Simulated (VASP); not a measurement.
# B16P16H (a cell with a defect) in VASP: further runs

Runs on B16P16H (a cell with a defect). Level: PBE. Tasks: single point.

All numbers are computed with VASP 6.6.1; they aren't measurements. Logs are shortened: lines on timing, memory, paths and dates and some standing lists are left out, and cuts for length are marked.

## 1. The cell of the first run

The cell holds a defect, 33 atoms: a = 7.878 Å, b = 7.878 Å, c = 7.878 Å, α = 109.47°, β = 109.47°, γ = 109.47°.

## 2. Single point, PBE

File INCAR:

```
SYSTEM = B16P16H
PREC     = Accurate       ! precision mode
ENCUT    = 420            ! plane-wave cutoff, eV
EDIFF    = 1E-6           ! SCF threshold, eV
ISMEAR   = -1             ! smearing method
SIGMA    = 0.01           ! smearing width, eV
LREAL    = Auto         
LASPH    = .TRUE.         ! aspherical terms in the spheres
NELM     = 120            ! most SCF steps
ALGO     = Normal         ! electronic algorithm
ISIF     = 2              ! what is computed and relaxed
LWAVE    = .FALSE.        ! write WAVECAR
LCHARG   = .FALSE.        ! write CHGCAR
GGA      = PE             ! functional
NBANDS   = 86             ! bands
NELECT   = 130.0        
GGA_COMPAT= .FALSE.
```

File KPOINTS:

```
regular mesh
0
G
  1 1 1
  0 0 0
```

File POSCAR:

```
B16P16H
1.0
   -4.5480984000      4.5480984000     -4.5480984000
    4.5480984000      4.5480984000      4.5480984000
    4.5480984000     -4.5480984000     -4.5480984000
B P H
16 16 1
Direct
    0.0007680680      0.0029061587      0.0004037971
    0.0003495649      0.2498776072      0.7530950858
    0.0003365715      0.5027012720      0.5001847335
    0.0007880512      0.7500994894      0.2533131324
    0.2476923221     -0.0026017747      0.7475778212
    0.2531986468      0.2498456340      0.5002299618
    0.2476725322      0.4971681072      0.2477873502
    0.2566922678      0.7500698851      0.0004401161
    0.5005486656      0.0028944351      0.5006078483
    0.5005666826      0.2503160381      0.2533206698
    0.5005569892      0.5061919537      0.0004150756
    0.5005713753      0.7500915554      0.7565869284
    0.7444334576     -0.0060778493      0.2443113192
    0.7534017160      0.2502710034      0.0004393550
    0.7479190613      0.4971720560      0.7475725355
    0.7534061017      0.7500617737      0.5006632235
    0.0005604770      0.0000838191      0.7504310329
    0.0006164844      0.2501305208      0.5005008977
    0.0005481429      0.5000809100      0.2504229199
    0.0004946317      0.7500556398      0.0004303701
    0.2505792424      0.0000702707      0.5004543933
    0.2505364799      0.2500362264      0.2504277575
    0.2481944436      0.4976980882      0.0004542953
    0.2481736798      0.7500416644      0.7480525984
    0.5005668941      0.0024523923      0.2527938195
    0.5005413915      0.2499865728      0.0004361773
    0.5005669525      0.4976998828      0.7480503883
    0.5005344051      0.7500424728      0.5003573147
    0.7529544349      0.0024451706      0.0004564941
    0.7505350520      0.2500274924      0.7504189067
    0.7505776845      0.5000744181      0.5004557407
    0.7529278425      0.7500542416      0.2528137118
    0.5005816514      0.7500659773      0.0004118930
```

Potentials or basis: VASP PAW PBE potentials, release 64 (B, P, H).

Command:

```
> cat potpaw_PBE.64/B/POTCAR potpaw_PBE.64/P/POTCAR potpaw_PBE.64/H/POTCAR > POTCAR
> mpirun -np 1 vasp_gam > vasp.out
```

OUTCAR:

```text
SYSTEM = B16P16H
   PREC = Accurate
   ENCUT = 420
   EDIFF = 1E-6
   ISMEAR = -1
   LREAL = Auto
   LASPH = .TRUE.
   NELM = 120
   ISIF = 2
   GGA = PE
   NELECT = 130.0

 ion  position               nearest neighbor table
   1  0.001  0.003  0.000-  29 1.95  17 1.96  22 1.96  20 1.99
   2  0.000  0.250  0.753-  23 1.95  30 1.96  17 1.96  18 1.99
   3  0.000  0.503  0.500-  24 1.95  19 1.96  31 1.96  18 1.99
   4  0.001  0.750  0.253-  32 1.95  21 1.96  19 1.96  20 1.99
   5  0.248  0.997  0.748-  24 1.95  21 1.96  17 1.96  26 1.99
   6  0.253  0.250  0.500-  27 1.95  21 1.96  22 1.96  18 1.99
[... 24 lines left out ...]
  31  0.751  0.500  0.500-  10 1.96  15 1.96   3 1.96  16 1.96
  32  0.753  0.750  0.253-   4 1.95  16 1.95  13 1.97  11 1.97
  33  0.501  0.750  0.000-

  LATTYP: Found a body centered cubic cell.
 ALAT       =     9.0961968000

  Lattice vectors:

 A1 = (  -4.5480984000,   4.5480984000,  -4.5480984000)
 A2 = (   4.5480984000,   4.5480984000,   4.5480984000)
 A3 = (   4.5480984000,  -4.5480984000,  -4.5480984000)

Analysis of symmetry for initial positions (statically):
=====================================================================
 Subroutine PRICEL returns:
 Original cell was already a primitive cell.

 Routine SETGRP: Setting up the symmetry group for a
 body centered cubic supercell.

 Subroutine GETGRP returns: Found  1 space group operations
 (whereof  1 operations were pure point group operations)
 out of a pool of 48 trial point group operations.

The static configuration has the point symmetry C_1 .

Analysis of symmetry for dynamics (positions and initial velocities):
=====================================================================
 Subroutine PRICEL returns:
 Original cell was already a primitive cell.

 Routine SETGRP: Setting up the symmetry group for a
 body centered cubic supercell.

 Subroutine GETGRP returns: Found  1 space group operations
 (whereof  1 operations were pure point group operations)
 out of a pool of 48 trial point group operations.

The dynamic configuration has the point symmetry C_1 .

 Subroutine INISYM returns: Found  1 space group operations
 (whereof  1 operations are pure point group operations),
 and found     1 'primitive' translations

----------------------------------------------------------------------------------------

                                     Primitive cell

  volume of cell :     376.3133

  direct lattice vectors                    reciprocal lattice vectors
[... 131 lines left out ...]
   ISIF   =      2    stress and relaxation
   ISYM   =      2    0-nonsym 1-usesym 2-fastsym
   POTIM  = 0.5000    time-step for ionic-motion
   TEBEG  =    0.0;   TEEND  =   0.0 temperature during run
   PSTRESS=    0.0 pullay stress
   NELECT =     130.0000    total number of electrons
   NUPDOWN=      -1.0000    fix difference up-down
   EMIN   =  10.00;   EMAX   =-10.00  energy-range for DOS
   EFERMI =   0.00;   METHOD = LEGACY
   ISMEAR =    -1;   SIGMA  =   0.01  broadening in eV -4-tet -1-fermi 0-gaus
   EFERMI_NEDOS =   21; number of points for ismear=-14 and -15
   IALGO  =     38    algorithm
   IMIX   =      4    mixing-type and parameters
     AMIX     =   0.40;   BMIX     =  1.00
     AMIX_MAG =   1.60;   BMIX_MAG =  1.00
  volume/ion in A,a.u.               =      11.40        76.95
  Fermi-wavevector in a.u.,A,eV,Ry     =   1.148699  2.170726 17.953003  1.319509
  Thomas-Fermi vector in A             =   2.285372
   LORBIT       =      0    0 simple, 1 ext, 2 COOP (PROOUT), +10 PAW based schemes
   GGA     = PE    functional components
   LHFCALC =     F    Hartree Fock is set to
   AEXX    =    0.0000 exact exchange contribution
   IVDW    =     0    specifies the selected vdW correction
   LEPSILON=     F    determine dielectric tensor
   LRPA    =     F    only Hartree local field effects (RPA)
 non-spin polarized calculation
  energy-cutoff  :      420.00
  volume of cell :      376.31
 maximum number of plane-waves:      3698
 NGX is ok and might be reduce to    54
   NGX = 27   NGY = 27   NGZ = 27

 number of electron     129.9999987 magnetization

 Free energy of the ion-electron system (eV)
  ---------------------------------------------------
  ext. energy  EPLUGINS =         0.00000000
  ---------------------------------------------------
  free energy    TOTEN  =      -195.26988206 eV

  energy without entropy =     -195.26988206  energy(sigma->0) =     -195.26988206

 E-fermi :   7.7455     XC(G=0): -10.9388

 val. band max:        7.4312743653   @ k =   0.0000   0.0000   0.0000
 cond. band min:       8.7035845366   @ k =   0.0000   0.0000   0.0000
 fundamental gap:      1.2723101713
 Fermi energy:         7.7455175500

 k-point     1 :       0.0000    0.0000    0.0000
  band No.  band energies     occupation
      1      -8.0608      2.00000
      2      -5.5105      2.00000
      3      -5.2806      2.00000
      4      -5.2806      2.00000
      5      -5.2474      2.00000
      6      -5.2474      2.00000
[... 69 lines left out ...]
     76      11.1364      0.00000
     77      11.1366      0.00000
 [bands above 77 left out]

------------------------ aborting loop because EDIFF is reached ----------------------------------------

  FORCE on cell =-STRESS in cart. coord.  units (eV):
  Direction    XX          YY          ZZ          XY          YZ          ZX
  --------------------------------------------------------------------------------------
  -------------------------------------------------------------------------------------
  Total       16.9484437     16.9483649     16.9536768     -0.0018939     -0.0033162     -0.0046293
  in kB       72.1590585     72.1587233     72.1813391     -0.0080634     -0.0141191     -0.0197094
  external PRESSURE =      72.1663736 kB  Pullay stress =       0.0000000 kB

 VOLUME and BASIS-vectors are now :
 -----------------------------------------------------------------------------
  energy-cutoff  :      420.00
  volume of cell :      376.31
      direct lattice vectors                 reciprocal lattice vectors
    -4.548098400  4.548098400 -4.548098400     0.000000000  0.109936056 -0.109936056
     4.548098400  4.548098400  4.548098400     0.109936056  0.109936056  0.000000000
     4.548098400 -4.548098400 -4.548098400     0.109936056  0.000000000 -0.109936056

 POSITION                                       TOTAL-FORCE (eV/Angst)
 -----------------------------------------------------------------------------------
      0.01156      0.01487      0.00789         0.002266      0.000018      0.000440
      4.56003     -2.28709     -2.29027         0.000343     -0.000658     -0.001721
      4.55969      0.01298      0.00991         0.002646      0.000460     -0.000872
      4.56004      2.26302      2.25585        -0.000020     -0.001820     -0.000687
      6.80979      2.26274      0.00968        -0.000970     -0.000634      0.000409
      2.25985      0.01280     -2.29034        -0.000766      0.001851     -0.001537
[... 25 lines left out ...]
      1.13675      5.68589     -1.16289        -0.000484     -0.000771     -0.002525
      1.13655      5.68620      1.13281         0.000242     -0.000495     -0.000076
 -----------------------------------------------------------------------------------
    total drift:                               -0.000394     -0.000939      0.001834

  FREE ENERGIE OF THE ION-ELECTRON SYSTEM (eV)
  ---------------------------------------------------
  free  energy   TOTEN  =      -195.2698820584 eV

  energy  without entropy=     -195.2698820584  energy(sigma->0) =     -195.26988206
```

stdout:

```text
POSCAR found type information on POSCAR B P H
 POSCAR found :  3 types and      33 ions
 scaLAPACK will be used
 LDA part: xc-table for (Slater+PW92), standard interpolation
 POSCAR, INCAR and KPOINTS ok, starting setup
 FFT: planning ... GRIDC
 FFT: planning ... GRID_SOFT
 FFT: planning ... GRID
 WAVECAR not read
 entering main loop
 the old and the new charge density differ
 old charge density:   129.00000 new  130.00000
    0.293E+01
```

It took 1.8 min on 1 thread of AMD EPYC 7R13, shared host; peak memory 0.34 GiB.

Results:

| Item | Value |
| --- | --- |
| Free energy | -195.2699 eV |
| Largest force | 0.006 eV/Å |

Forces in eV/Å, atoms in the order of the input:
```
B    0.002  0.000  0.000
B    0.000 -0.001 -0.002
B    0.003  0.000 -0.001
B    0.000 -0.002 -0.001
B   -0.001 -0.001  0.000
B   -0.001  0.002 -0.002
B   -0.001  0.001  0.001
B   -0.003  0.002 -0.003
B    0.002  0.001  0.001
B   -0.002 -0.002 -0.002
B    0.003  0.002  0.002
B    0.002 -0.004 -0.003
B   -0.003 -0.003  0.003
B   -0.002  0.001 -0.001
B    0.001 -0.001  0.002
B   -0.002  0.002 -0.001
P   -0.001 -0.001  0.000
P    0.002  0.002 -0.001
P   -0.001 -0.001  0.000
P    0.002 -0.002  0.003
P   -0.001  0.001  0.001
P    0.000  0.000  0.000
P    0.000 -0.002  0.000
P    0.000  0.000  0.003
P    0.002  0.000  0.000
P   -0.001 -0.001 -0.001
P   -0.002  0.000 -0.001
P   -0.001  0.002  0.002
P    0.001  0.002  0.001
P    0.000  0.000  0.000
P   -0.001  0.001  0.001
P    0.000 -0.001 -0.003
H    0.000  0.000  0.000
```

Caveat: the k points lie up to 0.98 Å⁻¹ apart; the cell carries a net charge on a neutralising background, which shifts energy and pressure; the cell is charged against a uniform background, so pressure and absolute levels hang on convention.

## 3. Single point, PBE

File INCAR:

```
SYSTEM = B16P16H
PREC = Accurate
ENCUT = 420
EDIFF = 1E-6
ISMEAR = -1
SIGMA = 0.01
LREAL = Auto
LASPH = .TRUE.
NELM = 120
ALGO = Normal
ISIF = 2
LWAVE = .FALSE.
LCHARG = .TRUE.
GGA = PE
LELF = .TRUE.
LVHAR = .TRUE.
NBANDS = 86
NELECT = 130.0
GGA_COMPAT = .FALSE.
```

File KPOINTS:

```
Automatic mesh
0
G
  1 1 1
  0 0 0
```

File POSCAR:

```
B16P16H
1.0
   -4.5480984000      4.5480984000     -4.5480984000
    4.5480984000      4.5480984000      4.5480984000
    4.5480984000     -4.5480984000     -4.5480984000
B P H
16 16 1
Direct
   -0.0000563889     -0.0001625193      0.0033041630
   -0.0000304683      0.2527436566      0.7504800701
    0.0003957251      0.5000685621      0.5035179906
    0.0004123315      0.7529780868      0.2507130628
    0.2528395053     -0.0001275446      0.7504417964
    0.2473702610      0.2472741545      0.4980458576
    0.2562886704      0.5000832482      0.2506740677
    0.2473262177      0.7474535484     -0.0022012882
    0.5001736873      0.0002732985      0.5035015965
    0.5001772219      0.2562061063      0.2506765790
    0.5001635777      0.5000631309      0.0067835217
    0.5001915080      0.7529743172      0.7509264086
    0.7530916777      0.0003383175      0.2506907859
    0.7475429943      0.2472433938     -0.0022071697
    0.7530664964      0.5001002155      0.7509010960
    0.7440178151      0.7439263079      0.4945002317
    0.0002351892      0.0001304255      0.7507157046
    0.0002193427      0.2500958567      0.5006986935
    0.0001111969      0.5000920929      0.2506632641
    0.0001933027      0.7500797861      0.0006873541
    0.2502101701      0.0001226975      0.5006808042
    0.2477919787      0.2477041358      0.2506506978
    0.2478099043      0.5000922009     -0.0016868433
    0.2501666028      0.7500838223      0.7506500540
    0.5001986955      0.0000214230      0.2506575010
    0.5001822940      0.2477105175     -0.0016946619
    0.5002101181      0.5001146773      0.7506310469
    0.5001738295      0.7524401156      0.5030462968
    0.7501976696      0.0001139346      0.0006816638
    0.7501676101      0.2500780300      0.7506354728
    0.7525558083      0.5000866721      0.5030455259
    0.7525338524      0.7524470459      0.2506462925
    0.5002476276      0.5000632278      0.2507200483
```

Potentials or basis: VASP PAW PBE potentials, release 64 (B, P, H).

Command:

```
> cat potpaw_PBE.64/B/POTCAR potpaw_PBE.64/P/POTCAR potpaw_PBE.64/H/POTCAR > POTCAR
> mpirun -np 1 vasp_gam > vasp.out
```

Run time: 1.7 min. Hardware: 1 thread of AMD EPYC 7R13, shared host; peak memory 0.34 GiB.

The run converged. Its results:

| Property | Result |
| --- | --- |
| Free energy | -195.2699 eV |
| Largest force | 0.007 eV/Å |

Forces on the atoms (eV/Å):
```
B    0.001  0.002 -0.001
B   -0.001  0.001  0.000
B    0.002 -0.002  0.000
B   -0.001  0.000  0.003
B    0.001  0.000 -0.001
B   -0.002 -0.002  0.002
B   -0.004  0.004 -0.003
B   -0.002 -0.002 -0.001
B    0.001  0.000 -0.001
B    0.004  0.005  0.004
B    0.004 -0.002 -0.003
B   -0.002  0.002  0.002
B   -0.002 -0.002  0.000
B    0.000 -0.002  0.001
B   -0.001  0.001  0.001
B   -0.003 -0.002  0.002
P    0.003  0.001 -0.002
P    0.001  0.001  0.001
P    0.003 -0.003  0.001
P    0.001  0.001  0.000
P   -0.001  0.000 -0.001
P    0.000 -0.003  0.000
P    0.000  0.001  0.003
P   -0.001  0.000  0.000
P   -0.001 -0.003 -0.003
P   -0.003  0.000  0.000
P   -0.002  0.001  0.002
P    0.004  0.000  0.000
P    0.000  0.001  0.000
P    0.000 -0.001 -0.001
P   -0.001  0.001 -0.004
P    0.001  0.003  0.000
H    0.001  0.000  0.001
```

Levels at points of the mesh, in eV from the Fermi level:
| k point | band 61 | band 62 | band 63 | band 64 | band 65 | band 66 | band 67 | band 68 | band 69 | band 70 |
| --- | --- | --- | --- | --- | --- | --- | --- | --- | --- | --- |
| (0.00, 0.00, 0.00) | -2.16 | -0.53 | -0.31 | -0.31 | -0.31 | 0.96 | 0.96 | 0.96 | 1.37 | 1.37 |

Caveat: the k points lie up to 0.98 Å⁻¹ apart; the cell carries a net charge on a neutralising background, which shifts energy and pressure; the cell is charged against a uniform background, so pressure and absolute levels hang on convention.

## 4. Single point, PBE

File INCAR:

```
PREC     = Accurate       # precision mode
ENCUT    = 420            # plane-wave cutoff, eV
EDIFF    = 1E-6           # SCF threshold, eV
ISMEAR   = -1             # smearing method
SIGMA    = 0.01           # smearing width, eV
LREAL    = Auto         
LASPH    = T              # aspherical terms in the spheres
NELM     = 120            # most SCF steps
ALGO     = Normal         # electronic algorithm
ISIF     = 2              # what is computed and relaxed
LWAVE    = F              # write WAVECAR
LCHARG   = F              # write CHGCAR
GGA      = PE             # functional
NBANDS   = 86             # bands
NELECT   = 130.0        
GGA_COMPAT= F
```

File KPOINTS:

```
Automatic mesh
0
Gamma
  1 1 1
```

File POSCAR:

```
B16P16H
1.0
   -4.5480984000      4.5480984000     -4.5480984000
    4.5480984000      4.5480984000      4.5480984000
    4.5480984000     -4.5480984000     -4.5480984000
B P H
16 16 1
Direct
    0.0007680133      0.0029061596      0.0004037951
    0.0003494867      0.2498776192      0.7530950738
    0.0003365143      0.5027011949      0.5001846486
    0.0007880216      0.7500994262      0.2533131209
    0.2476923103     -0.0026018566      0.7475778229
    0.2531986775      0.2498456278      0.5002299423
    0.2476725218      0.4971681132      0.2477874050
    0.2566923354      0.7500699633      0.0004401840
    0.5005486469      0.0028943965      0.5006077925
    0.5005666764      0.2503160442      0.2533207065
    0.5005568921      0.5061918845      0.0004150086
    0.5005712937      0.7500915108      0.7565868628
    0.7444334318     -0.0060778149      0.2443113368
    0.7534016854      0.2502709704      0.0004393045
    0.7479190644      0.4971719609      0.7475725459
    0.7534060829      0.7500617181      0.5006632003
    0.0005604540      0.0000837713      0.7504309933
    0.0006165214      0.2501305820      0.5005009346
    0.0005481412      0.5000808690      0.2504229020
    0.0004946023      0.7500556716      0.0004303997
    0.2505792311      0.0000702491      0.5004543217
    0.2505364660      0.2500362569      0.2504277392
    0.2481943882      0.4976980050      0.0004542558
    0.2481737203      0.7500417097      0.7480526367
    0.5005668963      0.0024523436      0.2527937830
    0.5005413911      0.2499865658      0.0004362263
    0.5005668963      0.4976998739      0.7480503280
    0.5005343552      0.7500423694      0.5003572482
    0.7529544655      0.0024451978      0.0004564545
    0.7505351028      0.2500274620      0.7504189003
    0.7505776480      0.5000743827      0.5004556410
    0.7529278610      0.7500542424      0.2528136814
    0.5005816277      0.7500660056      0.0004119304
```

Command:

```
> cat potpaw_PBE.64/B/POTCAR potpaw_PBE.64/P/POTCAR potpaw_PBE.64/H/POTCAR > POTCAR
> mpirun -np 1 vasp_gam > vasp.out
```

Run time: 91 s. Hardware: 1 thread of AMD EPYC 7R13, shared host; peak memory 0.34 GiB.

It converged, with:

```yaml
Free_energy: -195.2699 eV
Largest_force: 0.006 eV/Å
```

Forces in eV/Å, atoms in the order of the input:
```
B    0.002  0.000  0.000
B    0.000 -0.001 -0.002
B    0.003  0.000 -0.001
B    0.000 -0.002 -0.001
B   -0.001 -0.001  0.000
B   -0.001  0.002 -0.002
B   -0.001  0.001  0.001
B   -0.003  0.002 -0.003
B    0.002  0.001  0.001
B   -0.002 -0.002 -0.002
B    0.003  0.002  0.002
B    0.002 -0.004 -0.003
B   -0.003 -0.003  0.003
B   -0.002  0.001 -0.001
B    0.001 -0.001  0.002
B   -0.002  0.002 -0.001
P   -0.001 -0.001  0.000
P    0.002  0.002 -0.001
P   -0.001 -0.001  0.000
P    0.002 -0.002  0.003
P   -0.001  0.001  0.001
P    0.000  0.000  0.000
P    0.000 -0.002  0.000
P    0.000  0.000  0.003
P    0.002  0.000  0.000
P   -0.001 -0.001 -0.001
P   -0.002  0.000 -0.001
P   -0.001  0.002  0.002
P    0.001  0.002  0.001
P    0.000  0.000  0.000
P   -0.001  0.001  0.001
P    0.000 -0.001 -0.003
H    0.000  0.000  0.000
```

Levels at points of the mesh, in eV from the Fermi level:
| k point | band 62 | band 63 | band 64 | band 65 | band 66 | band 67 | band 68 | band 69 |
| --- | --- | --- | --- | --- | --- | --- | --- | --- |
| (0.00, 0.00, 0.00) | -0.53 | -0.31 | -0.31 | -0.31 | 0.96 | 0.96 | 0.96 | 1.37 |

Caveat: the k points lie up to 0.98 Å⁻¹ apart; the cell carries a net charge on a neutralising background, which shifts energy and pressure; the cell is charged against a uniform background, so pressure and absolute levels hang on convention.
